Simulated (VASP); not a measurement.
# NdHf3 (Pm-3n) in VASP: single point with PBE

Aim: the single point of NdHf3 with PBE.

All numbers are computed with VASP 6.6.1; they aren't measurements. Logs are shortened: lines on timing, memory, paths and dates and some standing lists are left out, and cuts for length are marked.

### 1 The cell of the first run

It takes space group Pm-3n (No. 223, cubic). The conventional cell has a = 5.791 Å, b = 5.791 Å, c = 5.791 Å, α = 90.00°, β = 90.00°, γ = 90.00°. Nd (site symmetry m-3) has 12 Hf at 3.24 Å within 4.3 Å. Hf (site symmetry -4m2) has 10 Hf at 2.90 to 3.55 Å and 4 Nd at 3.24 Å within 3.8 Å.

The cell was generated, and may not be a known phase.

### 2 Single point, PBE

INCAR reads:

```
SYSTEM = NdHf3
PREC = Accurate
ENCUT = 600
EDIFF = 1E-6
ISMEAR = 0
SIGMA = 0.2
LREAL = .False.
LASPH = .True.
NELM = 200
ALGO = Normal
ISIF = 2
LWAVE = .False.
LCHARG = .False.
GGA = PE
NBANDS = 54
GGA_COMPAT = .False.
LMAXMIX = 6
```

KPOINTS reads:

```
Automatic mesh
0
Gamma
  3 3 3
  0 0 0
```

POSCAR reads:

```
NdHf3
1.0
    5.7905874959      0.0000000000      0.0000000000
    0.0000000000      5.7905874959      0.0000000000
    0.0000000000      0.0000000000      5.7905874959
Nd Hf
2 6
Direct
    0.0000000000      0.0000000000      0.0000000000
    0.5000000000      0.5000000000      0.5000000000
    0.2500000000      0.0000000000      0.5000000000
    0.7500000000      0.0000000000      0.5000000000
    0.5000000000      0.2500000000      0.0000000000
    0.5000000000      0.7500000000      0.0000000000
    0.0000000000      0.5000000000      0.2500000000
    0.0000000000      0.5000000000      0.7500000000
```

Potentials or basis: VASP PAW PBE potentials, release 64 (Nd, Hf_pv).

The run is started by

```bash
cat potpaw_PBE.64/Nd/POTCAR potpaw_PBE.64/Hf_pv/POTCAR > POTCAR
mpirun -np 1 vasp_std > vasp.out
```

OUTCAR:

```text
SYSTEM = NdHf3
   PREC = Accurate
   ENCUT = 600
   EDIFF = 1E-6
   ISMEAR = 0
   LREAL = .False.
   LASPH = .True.
   NELM = 200
   ISIF = 2
   GGA = PE

 ion  position               nearest neighbor table
   1  0.000  0.000  0.000-   3 3.24   4 3.24   5 3.24   6 3.24   7 3.24   8 3.24   3 3.24   4 3.24
                             7 3.24   8 3.24   5 3.24   6 3.24
   2  0.500  0.500  0.500-   3 3.24   4 3.24   5 3.24   6 3.24   7 3.24   8 3.24   5 3.24   6 3.24
                             3 3.24   4 3.24   7 3.24   8 3.24
   3  0.250  0.000  0.500-   4 2.90   4 2.90   1 3.24   1 3.24   2 3.24   2 3.24   8 3.55   5 3.55
                             5 3.55   6 3.55   6 3.55   7 3.55   8 3.55   7 3.55
   4  0.750  0.000  0.500-   3 2.90   3 2.90   1 3.24   1 3.24   2 3.24   2 3.24   8 3.55   5 3.55
                             5 3.55   6 3.55   6 3.55   7 3.55   8 3.55   7 3.55
   5  0.500  0.250  0.000-   6 2.90   6 2.90   1 3.24   2 3.24   2 3.24   1 3.24   8 3.55   4 3.55
                             3 3.55   4 3.55   3 3.55   7 3.55   7 3.55   8 3.55
   6  0.500  0.750  0.000-   5 2.90   5 2.90   1 3.24   2 3.24   2 3.24   1 3.24   8 3.55   4 3.55
                             3 3.55   4 3.55   3 3.55   7 3.55   7 3.55   8 3.55
   7  0.000  0.500  0.250-   8 2.90   8 2.90   1 3.24   2 3.24   1 3.24   2 3.24   3 3.55   4 3.55
                             5 3.55   3 3.55   4 3.55   6 3.55   5 3.55   6 3.55
   8  0.000  0.500  0.750-   7 2.90   7 2.90   1 3.24   2 3.24   1 3.24   2 3.24   3 3.55   4 3.55
                             5 3.55   3 3.55   4 3.55   6 3.55   5 3.55   6 3.55

  LATTYP: Found a simple cubic cell.
 ALAT       =     5.7905874959

  Lattice vectors:

 A1 = (   5.7905874959,   0.0000000000,   0.0000000000)
 A2 = (   0.0000000000,   5.7905874959,   0.0000000000)
 A3 = (   0.0000000000,   0.0000000000,   5.7905874959)

Analysis of symmetry for initial positions (statically):
=====================================================================
 Subroutine PRICEL returns:
 Original cell was already a primitive cell.

 Routine SETGRP: Setting up the symmetry group for a
 simple cubic supercell.

 Subroutine GETGRP returns: Found 48 space group operations
 (whereof 24 operations were pure point group operations)
 out of a pool of 48 trial point group operations.

The static configuration has the point symmetry T_h .
 The point group associated with its full space group is O_h .

Analysis of symmetry for dynamics (positions and initial velocities):
=====================================================================
 Subroutine PRICEL returns:
 Original cell was already a primitive cell.

 Routine SETGRP: Setting up the symmetry group for a
 simple cubic supercell.

 Subroutine GETGRP returns: Found 48 space group operations
[... 105 lines left out ...]
   PSTRESS=    0.0 pullay stress
   NELECT =      88.0000    total number of electrons
   NUPDOWN=      -1.0000    fix difference up-down
   EMIN   =  10.00;   EMAX   =-10.00  energy-range for DOS
   EFERMI =   0.00;   METHOD = LEGACY
   ISMEAR =     0;   SIGMA  =   0.20  broadening in eV -4-tet -1-fermi 0-gaus
   EFERMI_NEDOS =   21; number of points for ismear=-14 and -15
   IALGO  =     38    algorithm
   IMIX   =      4    mixing-type and parameters
     AMIX     =   0.40;   BMIX     =  1.00
     AMIX_MAG =   1.60;   BMIX_MAG =  1.00
  volume/ion in A,a.u.               =      24.27       163.79
  Fermi-wavevector in a.u.,A,eV,Ry     =   1.257515  2.376358 21.515483  1.581343
  Thomas-Fermi vector in A             =   2.391170
   LORBIT       =      0    0 simple, 1 ext, 2 COOP (PROOUT), +10 PAW based schemes
   GGA     = PE    functional components
   LHFCALC =     F    Hartree Fock is set to
   AEXX    =    0.0000 exact exchange contribution
   IVDW    =     0    specifies the selected vdW correction
   LEPSILON=     F    determine dielectric tensor
   LRPA    =     F    only Hartree local field effects (RPA)
 non-spin polarized calculation
 Gauss-broadening in eV      SIGMA  =   0.20
  energy-cutoff  :      600.00
  volume of cell :      194.16
 maximum number of plane-waves:      6499
 NGX is ok and might be reduce to    48

 number of electron      88.0000010 magnetization

 Free energy of the ion-electron system (eV)
  ---------------------------------------------------
  ext. energy  EPLUGINS =         0.00000000
  ---------------------------------------------------
  free energy    TOTEN  =       -67.75453178 eV

  energy without entropy =      -67.02247468  energy(sigma->0) =      -67.38850323

 E-fermi :   4.8254     XC(G=0): -11.0832

 val. band max:        4.8150055303   @ k =   0.3333   0.3333   0.0000
 cond. band min:       4.8263974518   @ k =   0.0000   0.0000   0.0000
 fundamental gap:      0.0113919215
 Fermi energy:         4.8254469496

 k-point     1 :       0.0000    0.0000    0.0000
  band No.  band energies     occupation
      1     -31.6369      2.00000
      2     -31.6346      2.00000
      3     -26.1062      2.00000
      4     -26.1062      2.00000
      5     -26.0260      2.00000
      6     -25.8082      2.00000
[... 217 lines left out ...]
     53       5.2348      0.00379
     54       5.2366      0.00365

------------------------ aborting loop because EDIFF is reached ----------------------------------------

  FORCE on cell =-STRESS in cart. coord.  units (eV):
  Direction    XX          YY          ZZ          XY          YZ          ZX
  --------------------------------------------------------------------------------------
  -------------------------------------------------------------------------------------
  Total       -5.5520746     -5.5520746     -5.5520746     -0.0000000      0.0000000      0.0000000
  in kB      -45.8139767    -45.8139767    -45.8139767     -0.0000000      0.0000000      0.0000000
  external PRESSURE =     -45.8139767 kB  Pullay stress =       0.0000000 kB

 VOLUME and BASIS-vectors are now :
 -----------------------------------------------------------------------------
  energy-cutoff  :      600.00
  volume of cell :      194.16
      direct lattice vectors                 reciprocal lattice vectors
     5.790587496  0.000000000  0.000000000     0.172694049  0.000000000  0.000000000
     0.000000000  5.790587496  0.000000000     0.000000000  0.172694049  0.000000000
     0.000000000  0.000000000  5.790587496     0.000000000  0.000000000  0.172694049

 POSITION                                       TOTAL-FORCE (eV/Angst)
 -----------------------------------------------------------------------------------
      0.00000      0.00000      0.00000        -0.000000      0.000000     -0.000000
      2.89529      2.89529      2.89529        -0.000000      0.000000     -0.000000
      1.44765      0.00000      2.89529         0.000000     -0.000000     -0.000000
      4.34294      0.00000      2.89529        -0.000000      0.000000      0.000000
      2.89529      1.44765      0.00000        -0.000000     -0.000000      0.000000
      2.89529      4.34294      0.00000         0.000000      0.000000     -0.000000
      0.00000      2.89529      1.44765        -0.000000     -0.000000     -0.000000
      0.00000      2.89529      4.34294         0.000000      0.000000      0.000000
 -----------------------------------------------------------------------------------
    total drift:                                0.000000     -0.000000      0.000000

  FREE ENERGIE OF THE ION-ELECTRON SYSTEM (eV)
  ---------------------------------------------------
  free  energy   TOTEN  =       -67.7545317810 eV

  energy  without entropy=      -67.0224746784  energy(sigma->0) =      -67.38850323
```

Run time: 3.5 min. Hardware: 1 thread of Intel Xeon (Emerald Rapids), shared host; peak memory 0.34 GiB.

Results:

```yaml
Free_energy: -67.7545 eV
Pressure: -4.6 GPa
Band_gap_on_the_k_mesh: zero (bands 44 and 45 overlap by 0.19 eV)
```

Levels at points of the mesh, in eV from the Fermi level:
| k point | band 39 | band 40 | band 41 | band 42 | band 43 | band 44 | band 45 | band 46 |
| --- | --- | --- | --- | --- | --- | --- | --- | --- |
| (0.00, 0.00, 0.00) | -0.54 | -0.54 | -0.54 | 0.00 | 0.00 | 0.00 | 0.01 | 0.01 |

Caveat: the k points lie up to 0.36 Å⁻¹ apart; spin-orbit coupling is left out, which moves the levels of the heavy elements; semilocal functionals describe open f shells poorly, which spoils levels, moments and volumes.
